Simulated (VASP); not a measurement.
# Ge15H24 in VASP: relaxation of the atoms with PBE

Aim: the relaxation of the atoms of Ge15H24 with PBE.

Everything below comes from runs of VASP 6.6.1. Logs are shortened: lines on timing, memory, paths and dates and some standing lists are left out, and cuts for length are marked.

## Step 1: The cell of the first run

The cell holds a cluster in a box, 39 atoms: a = 15.000 Å, b = 16.800 Å, c = 17.100 Å, α = 90.00°, β = 90.00°, γ = 90.00°.

## Step 2: Relaxation of the atoms, PBE

INCAR reads:

```
SYSTEM = Ge5H8
PREC = Accurate ; ENCUT = 520
EDIFF = 1E-6 ; ISMEAR = 0
SIGMA = 0.05 ; LREAL = Auto
LASPH = .TRUE. ; NELM = 100
ALGO = Normal ; ISIF = 2
LWAVE = .FALSE. ; LCHARG = .FALSE.
GGA = PE ; IBRION = 2
NSW = 60 ; EDIFFG = -0.03
NCORE = 2
```

KPOINTS reads:

```
Automatic mesh
0
G
  1 1 1
  0 0 0
```

POSCAR reads:

```
Ge5H8
1.0
   15.0000000000      0.0000000000      0.0000000000
    0.0000000000     16.8000000000      0.0000000000
    0.0000000000      0.0000000000     17.1000000000
Ge H
15 24
Direct
    0.4039821182      0.3714046226      0.4578868940
    0.4039821182      0.7143256289      0.4578868940
    0.5000000000      0.2856743711      0.3736606819
    0.5000000000      0.6285953774      0.3736606819
    0.5000000000      0.6285953774      0.7105655302
    0.4039821182      0.5428651258      0.2894344698
    0.4039821182      0.5428651258      0.6263393181
    0.5000000000      0.4571348742      0.5421131060
    0.5960178818      0.3714046226      0.2894344698
    0.5960178818      0.7143256289      0.6263393181
    0.3079642365      0.6285953774      0.5421131060
    0.6920357635      0.6285953774      0.5421131060
    0.5960178818      0.5428651258      0.4578868940
    0.3079642365      0.4571348742      0.3736606819
    0.6920357635      0.4571348742      0.3736606819
    0.3447074906      0.3184808480      0.5098821814
    0.4632567459      0.7672494036      0.5098821814
    0.3447074906      0.7672494036      0.4058916066
    0.4407253724      0.2327505964      0.3216653945
    0.5592746276      0.2327505964      0.4256559693
    0.5592746276      0.6815191520      0.3216653945
    0.4407253724      0.6815191520      0.7625608176
    0.5592746276      0.5756716027      0.7625608176
    0.4632567459      0.4899413511      0.2374391824
    0.3447074906      0.5957889005      0.2374391824
    0.3447074906      0.4899413511      0.6783346055
    0.5592746276      0.4042110995      0.5941083934
    0.5367432541      0.4243283973      0.2374391824
    0.6552925094      0.3184808480      0.2374391824
    0.5367432541      0.7672494036      0.5743440307
    0.6552925094      0.7672494036      0.6783346055
    0.2486896088      0.6815191520      0.5941083934
    0.2486896088      0.5756716027      0.4901178186
    0.7513103912      0.6815191520      0.4901178186
    0.7513103912      0.5756716027      0.5941083934
    0.2486896088      0.4042110995      0.3216653945
    0.2486896088      0.5100586489      0.4256559693
    0.7513103912      0.4042110995      0.4256559693
    0.7513103912      0.5100586489      0.3216653945
```

Potentials or basis: VASP PAW PBE potentials, release 64 (Ge_d, H).

Run with:

```bash
$ cat potpaw_PBE.64/Ge_d/POTCAR potpaw_PBE.64/H/POTCAR > POTCAR
$ mpirun -np 4 vasp_gam > vasp.out
```

OUTCAR:

```text
SYSTEM = Ge5H8
   PREC = Accurate
   ENCUT = 520
   EDIFF = 1E-6
   ISMEAR = 0
   LREAL = Auto
   LASPH = .TRUE.
   NELM = 100
   ISIF = 2
   GGA = PE
   IBRION = 2
   NSW = 60
   EDIFFG = -0.03

 ion  position               nearest neighbor table
   1  0.404  0.371  0.458-  16 1.54   8 2.49   3 2.49  14 2.49
   2  0.404  0.714  0.458-  18 1.54  17 1.54  11 2.49   4 2.49
   3  0.500  0.286  0.374-  19 1.54  20 1.54   1 2.49   9 2.49
   4  0.500  0.629  0.374-  21 1.54   2 2.49  13 2.49   6 2.49
   5  0.500  0.629  0.711-  22 1.54  23 1.54  10 2.49   7 2.49
   6  0.404  0.543  0.289-  25 1.54  24 1.54  14 2.49   4 2.49
   7  0.404  0.543  0.626-  26 1.54  11 2.49   8 2.49   5 2.49
   8  0.500  0.457  0.542-  27 1.54  13 2.49   1 2.49   7 2.49
   9  0.596  0.371  0.289-  29 1.54  28 1.54   3 2.49  15 2.49
  10  0.596  0.714  0.626-  31 1.54  30 1.54  12 2.49   5 2.49
  11  0.308  0.629  0.542-  32 1.54  33 1.54   2 2.49   7 2.49
  12  0.692  0.629  0.542-  34 1.54  35 1.54  13 2.49  10 2.49
  13  0.596  0.543  0.458-  12 2.49   8 2.49  15 2.49   4 2.49
  14  0.308  0.457  0.374-  36 1.54  37 1.54   6 2.49   1 2.49
  15  0.692  0.457  0.374-  39 1.54  38 1.54  13 2.49   9 2.49
  16  0.345  0.318  0.510-   1 1.54
  17  0.463  0.767  0.510-   2 1.54
[... 20 lines left out ...]
  38  0.751  0.404  0.426-  15 1.54
  39  0.751  0.510  0.322-  15 1.54

  LATTYP: Found a simple orthorhombic cell.
 ALAT       =    15.0000000000
 B/A-ratio  =     1.1200000000
 C/A-ratio  =     1.1400000000

  Lattice vectors:

 A1 = (  15.0000000000,   0.0000000000,   0.0000000000)
 A2 = (   0.0000000000,  16.8000000000,   0.0000000000)
 A3 = (   0.0000000000,   0.0000000000,  17.1000000000)

Analysis of symmetry for initial positions (statically):
=====================================================================
 Subroutine PRICEL returns:
 Original cell was already a primitive cell.

 Routine SETGRP: Setting up the symmetry group for a
 simple orthorhombic supercell.

 Subroutine GETGRP returns: Found  1 space group operations
 (whereof  1 operations were pure point group operations)
 out of a pool of  8 trial point group operations.

The static configuration has the point symmetry C_1 .

Analysis of symmetry for dynamics (positions and initial velocities):
=====================================================================
 Subroutine PRICEL returns:
 Original cell was already a primitive cell.

 Routine SETGRP: Setting up the symmetry group for a
 simple orthorhombic supercell.

 Subroutine GETGRP returns: Found  1 space group operations
 (whereof  1 operations were pure point group operations)
 out of a pool of  8 trial point group operations.

The dynamic configuration has the point symmetry C_1 .

 Subroutine INISYM returns: Found  1 space group operations
 (whereof  1 operations are pure point group operations),
 and found     1 'primitive' translations

----------------------------------------------------------------------------------------

                                     Primitive cell

  volume of cell :    4309.2000

  direct lattice vectors                    reciprocal lattice vectors
    15.000000000  0.000000000  0.000000000     0.066666667  0.000000000  0.000000000
     0.000000000 16.800000000  0.000000000     0.000000000  0.059523810  0.000000000
     0.000000000  0.000000000 17.100000000     0.000000000  0.000000000  0.058479532

  length of vectors
    15.000000000 16.800000000 17.100000000     0.066666667  0.059523810  0.058479532

  position of ions in fractional coordinates (direct lattice)
     0.403982118  0.371404623  0.457886894
     0.403982118  0.714325629  0.457886894
     0.500000000  0.285674371  0.373660682
     0.500000000  0.628595377  0.373660682
     0.500000000  0.628595377  0.710565530
     0.403982118  0.542865126  0.289434470
[... 31 lines left out ...]
     0.751310391  0.404211100  0.425655969
     0.751310391  0.510058649  0.321665395

  ion indices of the primitive-cell ions
   primitive index   ion index
                 1           1
                 2           2
                 3           3
                 4           4
                 5           5
                 6           6
[... 31 lines left out ...]
                38          38
                39          39

----------------------------------------------------------------------------------------

 KPOINTS: Automatic mesh

Automatic generation of k-mesh.
 Grid dimensions read from file:
 generate k-points for:    1    1    1

 Generating k-lattice:

  Cartesian coordinates                     Fractional coordinates (reciprocal lattice)
     0.066666667  0.000000000  0.000000000     1.000000000  0.000000000  0.000000000
     0.000000000  0.059523810  0.000000000     0.000000000  1.000000000  0.000000000
     0.000000000  0.000000000  0.058479532     0.000000000  0.000000000  1.000000000

  Length of vectors
     0.066666667  0.059523810  0.058479532

  Shift w.r.t. Gamma in fractional coordinates (k-lattice)
     0.000000000  0.000000000  0.000000000

 Subroutine IBZKPT returns following result:
 ===========================================

 Found      1 irreducible k-points:

 Following reciprocal coordinates:
            Coordinates               Weight
  0.000000  0.000000  0.000000      1.000000
   k-points           NKPTS =      1   k-points in BZ     NKDIM =      1   number of bands    NBANDS=    140
   number of dos      NEDOS =    301   number of ions     NIONS =     39
   total plane-waves  NPLWV = ******
   dimension x,y,z NGX =   112 NGY =  126 NGZ =  128
   dimension x,y,z NGXF=   224 NGYF=  252 NGZF=  256
   ions per type =              15  24
   NGX,Y,Z   is equivalent  to a cutoff of  12.41, 12.47, 12.44 a.u.
   NGXF,Y,Z  is equivalent  to a cutoff of  24.83, 24.94, 24.89 a.u.
 SYSTEM =  Ge5H8
   PREC   = accura    normal or accurate (medium, high low for compatibility)
   ISTART =      0    job   : 0-new  1-cont  2-samecut
   ICHARG =      2    charge: 1-file 2-atom 10-const
   ISPIN  =      1    spin polarized calculation?
   LNONCOLLINEAR =      F non collinear calculations
   LSORBIT =      F    spin-orbit coupling
   LASPH  =      T    aspherical Exc in radial PAW
   ENCUT  =  520.0 eV  38.22 Ry    6.18 a.u.  27.89 31.24 31.79*2*pi/ulx,y,z
   NELM   =    100;   NELMIN=  2; NELMDL= -5     # of ELM steps
   EDIFF  = 0.1E-05   stopping-criterion for ELM
   LREAL  =      T    real-space projection
   EDIFFG = -.3E-01   stopping-criterion for IOM
   NSW    =     60    number of steps for IOM
   IBRION =      2    ionic relax: 0-MD 1-quasi-New 2-CG
   NFREE  =      1    steps in history (QN), initial steepest desc. (CG)
   ISIF   =      2    stress and relaxation
   ISYM   =      2    0-nonsym 1-usesym 2-fastsym
   POTIM  = 0.5000    time-step for ionic-motion
   TEBEG  =    0.0;   TEEND  =   0.0 temperature during run
   PSTRESS=    0.0 pullay stress
   NELECT =     234.0000    total number of electrons
   NUPDOWN=      -1.0000    fix difference up-down
   EMIN   =  10.00;   EMAX   =-10.00  energy-range for DOS
   EFERMI =   0.00;   METHOD = LEGACY
   ISMEAR =     0;   SIGMA  =   0.05  broadening in eV -4-tet -1-fermi 0-gaus
   EFERMI_NEDOS =   21; number of points for ismear=-14 and -15
   IALGO  =     38    algorithm
   IMIX   =      4    mixing-type and parameters
     AMIX     =   0.40;   BMIX     =  1.00
     AMIX_MAG =   1.60;   BMIX_MAG =  1.00
  volume/ion in A,a.u.               =     110.49       745.64
  Fermi-wavevector in a.u.,A,eV,Ry     =   0.619937  1.171512  5.229025  0.384322
  Thomas-Fermi vector in A             =   1.678912
   LORBIT       =      0    0 simple, 1 ext, 2 COOP (PROOUT), +10 PAW based schemes
   GGA     = PE    functional components
   LHFCALC =     F    Hartree Fock is set to
   AEXX    =    0.0000 exact exchange contribution
   IVDW    =     0    specifies the selected vdW correction
   LEPSILON=     F    determine dielectric tensor
   LRPA    =     F    only Hartree local field effects (RPA)
 conjugate gradient relaxation of ions
 non-spin polarized calculation
 Gauss-broadening in eV      SIGMA  =   0.05
  energy-cutoff  :      520.00
  volume of cell :     4309.20
 maximum number of plane-waves:     58036
 NGX is ok and might be reduce to   112

--------------------------------------- Ionic step        1  -------------------------------------------

 number of electron     233.9999999 magnetization

 Free energy of the ion-electron system (eV)
  ---------------------------------------------------
  ext. energy  EPLUGINS =         0.00000000
  ---------------------------------------------------
  free energy    TOTEN  =      -143.56243239 eV

  energy without entropy =     -143.56243239  energy(sigma->0) =     -143.56243239

------------------------ aborting loop because EDIFF is reached ----------------------------------------

  FORCE on cell =-STRESS in cart. coord.  units (eV):
  Direction    XX          YY          ZZ          XY          YZ          ZX
  --------------------------------------------------------------------------------------
  -------------------------------------------------------------------------------------
  Total       -2.6904027     -2.5579597     -2.5563024     -1.4690836      0.6950737      1.4690224
  in kB       -1.0003022     -0.9510594     -0.9504432     -0.5462110      0.2584311      0.5461883
  external PRESSURE =      -0.9672683 kB  Pullay stress =       0.0000000 kB
[... 200 lines left out ...]
  FREE ENERGIE OF THE ION-ELECTRON SYSTEM (eV)
  ---------------------------------------------------
  free  energy   TOTEN  =      -143.7082566259 eV

  energy  without entropy=     -143.7082566259  energy(sigma->0) =     -143.70825663

[... ionic steps 4 to 36 ...]

--------------------------------------- Ionic step       37  -------------------------------------------

 number of electron     233.9999988 magnetization

------------------------ aborting loop because EDIFF is reached ----------------------------------------
[... 141 lines left out ...]
--------------------------------------- Ionic step       39  -------------------------------------------

 number of electron     233.9999999 magnetization

 Free energy of the ion-electron system (eV)
  ---------------------------------------------------
  ext. energy  EPLUGINS =         0.00000000
  ---------------------------------------------------
  free energy    TOTEN  =      -144.23089722 eV

  energy without entropy =     -144.23089722  energy(sigma->0) =     -144.23089722

 E-fermi :  -4.9152     XC(G=0):  -1.6482

 val. band max:       -5.2354032799   @ k =   0.0000   0.0000   0.0000
 cond. band min:      -1.3563040352   @ k =   0.0000   0.0000   0.0000
 fundamental gap:      3.8790992447
 Fermi energy:        -4.9151954770

 k-point     1 :       0.0000    0.0000    0.0000
  band No.  band energies     occupation
      1     -28.1282      2.00000
      2     -28.1144      2.00000
      3     -28.1085      2.00000
      4     -28.1050      2.00000
      5     -28.0906      2.00000
      6     -28.0857      2.00000
[... 121 lines left out ...]
    128      -0.3680      0.00000
    129      -0.3511      0.00000
 [bands above 129 left out]

------------------------ aborting loop because EDIFF is reached ----------------------------------------

  FORCE on cell =-STRESS in cart. coord.  units (eV):
  Direction    XX          YY          ZZ          XY          YZ          ZX
  --------------------------------------------------------------------------------------
  -------------------------------------------------------------------------------------
  Total       -0.2618203     -0.3422851     -0.3385026     -0.0958060     -0.2338461      0.0938127
  in kB       -0.0973458     -0.1272629     -0.1258566     -0.0356210     -0.0869449      0.0348799
  external PRESSURE =      -0.1168218 kB  Pullay stress =       0.0000000 kB
[... 54 lines left out ...]
  FREE ENERGIE OF THE ION-ELECTRON SYSTEM (eV)
  ---------------------------------------------------
  free  energy   TOTEN  =      -144.2308972157 eV

  energy  without entropy=     -144.2308972157  energy(sigma->0) =     -144.23089722

 reached required accuracy - stopping structural energy minimisation
```

Run time: 2.7 h. Hardware: 4 MPI ranks of Intel Xeon Platinum 8259CL at 2.50GHz (Skylake/Cascade Lake), shared host; peak memory 1.1 GiB.

Results:

```
Free energy                     : -144.2309 eV
Energy gained by relaxing       : 17.1 meV/atom
Ionic steps                     : 39
Largest force after relaxing    : 0.029 eV/Å
Gap between the frontier levels : 3.88 eV
```

Forces in eV/Å, atoms in the order of the input:
```
Ge   0.013 -0.004  0.008
Ge   0.011  0.013 -0.018
Ge   0.007  0.004  0.001
Ge  -0.003 -0.001  0.001
Ge   0.008 -0.001 -0.004
Ge   0.011  0.018 -0.013
Ge   0.013 -0.007  0.004
Ge   0.000  0.003 -0.003
Ge   0.008 -0.004  0.024
Ge   0.007 -0.023  0.005
Ge  -0.007 -0.001  0.003
Ge  -0.020  0.004  0.003
Ge  -0.012  0.004 -0.005
Ge  -0.007 -0.003  0.001
Ge  -0.021 -0.003 -0.004
H   -0.005  0.009 -0.002
H    0.006  0.013  0.001
H   -0.006  0.001  0.011
H    0.003  0.000  0.005
H    0.002  0.001  0.021
H   -0.002  0.005 -0.005
H    0.002 -0.005  0.001
H    0.003 -0.021 -0.001
H    0.006 -0.002 -0.013
H   -0.006 -0.011  0.000
H   -0.005  0.002 -0.009
H    0.003  0.005 -0.005
H   -0.002  0.005 -0.014
H    0.004 -0.010  0.012
H   -0.001  0.013 -0.005
H    0.005 -0.012  0.010
H   -0.003  0.014  0.007
H   -0.016 -0.001  0.004
H    0.000  0.007 -0.020
H    0.012 -0.025 -0.004
H   -0.003 -0.007 -0.014
H   -0.016 -0.004  0.001
H    0.013  0.004  0.026
H    0.000  0.020 -0.007
```

The path:
| step | energy change (eV) | largest force (eV/Å) | pressure (GPa) |
| --- | --- | --- | --- |
| 1 | 0.0000 | 0.7078 | -0.10 |
| 2 | -0.1458 | 0.4916 | -0.14 |
| 3 | -0.1458 | 0.4885 | -0.14 |
| 4 | -0.2362 | 0.3099 | -0.08 |
| 5 | -0.3090 | 0.1974 | 0.04 |
| 6 | -0.3403 | 0.2593 | 0.06 |
| 7 | -0.3424 | 0.2861 | 0.06 |
| 8 | -0.3649 | 0.2359 | 0.05 |
| 9 | -0.4133 | 0.2206 | 0.03 |
| 10 | -0.4236 | 0.4759 | 0.00 |
| 11 | -0.4334 | 0.3571 | 0.01 |
| 12 | -0.4644 | 0.2811 | 0.01 |
| 13 | -0.5055 | 0.3946 | 0.00 |
| 14 | -0.5438 | 0.1649 | 0.00 |
| 15 | -0.5525 | 0.1863 | 0.00 |
| 16 | -0.5656 | 0.1158 | 0.00 |
| 17 | -0.5726 | 0.2068 | 0.01 |
| 18 | -0.5854 | 0.1650 | 0.01 |
| 19 | -0.6080 | 0.2218 | 0.01 |
| 20 | -0.6104 | 0.2663 | 0.01 |
| 21 | -0.6212 | 0.2029 | 0.01 |
| 22 | -0.6316 | 0.1642 | 0.00 |
| 23 | -0.6383 | 0.1006 | 0.00 |
| 24 | -0.6415 | 0.1015 | 0.00 |
| 25 | -0.6416 | 0.1144 | 0.00 |
| 26 | -0.6465 | 0.0789 | 0.00 |
| 27 | -0.6498 | 0.0980 | -0.02 |
| 28 | -0.6500 | 0.1245 | -0.01 |
| 29 | -0.6553 | 0.0712 | -0.02 |
| 30 | -0.6574 | 0.0992 | -0.03 |
| 31 | -0.6605 | 0.0736 | -0.03 |
| 32 | -0.6605 | 0.0741 | -0.03 |
| 33 | -0.6629 | 0.0491 | -0.03 |
| 34 | -0.6638 | 0.0643 | -0.03 |
| 35 | -0.6656 | 0.0559 | -0.03 |
| 36 | -0.6657 | 0.0670 | -0.03 |
| 37 | -0.6671 | 0.0654 | -0.02 |
| 38 | -0.6674 | 0.0746 | -0.01 |
| 39 | -0.6685 | 0.0291 | -0.01 |

Final structure:
```
Ge H
1.0
    15.00000    0.00000    0.00000
     0.00000   16.80000    0.00000
     0.00000    0.00000   17.10000
Ge H
15 24
Direct
  0.40591 0.37370 0.45276
  0.39373 0.71343 0.45143
  0.50343 0.28670 0.37584
  0.49259 0.62815 0.37409
  0.50344 0.62637 0.70957
  0.39373 0.54943 0.29029
  0.40593 0.54808 0.62409
  0.49437 0.46207 0.53726
  0.60784 0.36262 0.29593
  0.60784 0.70771 0.63498
  0.31083 0.63898 0.54995
  0.68841 0.62685 0.53968
  0.59152 0.54551 0.45529
  0.31082 0.44916 0.36346
  0.68842 0.45962 0.37538
  0.34575 0.32030 0.50467
  0.44736 0.78000 0.49183
  0.32761 0.75360 0.39441
  0.44522 0.23312 0.32301
  0.55669 0.23156 0.43081
  0.55031 0.68232 0.32089
  0.44523 0.68014 0.76221
  0.55669 0.57042 0.76374
  0.44736 0.50831 0.22490
  0.32762 0.60747 0.25084
  0.34576 0.49524 0.67655
  0.55380 0.40853 0.58985
  0.55597 0.40634 0.23116
  0.67486 0.30626 0.25551
  0.55595 0.77363 0.59203
  0.67486 0.74886 0.69035
  0.26541 0.69735 0.60719
  0.23662 0.59116 0.50894
  0.74926 0.68008 0.48895
  0.74974 0.56931 0.58514
  0.26541 0.39091 0.30611
  0.23662 0.49092 0.41043
  0.74974 0.41333 0.43190
  0.74927 0.51126 0.32309
```
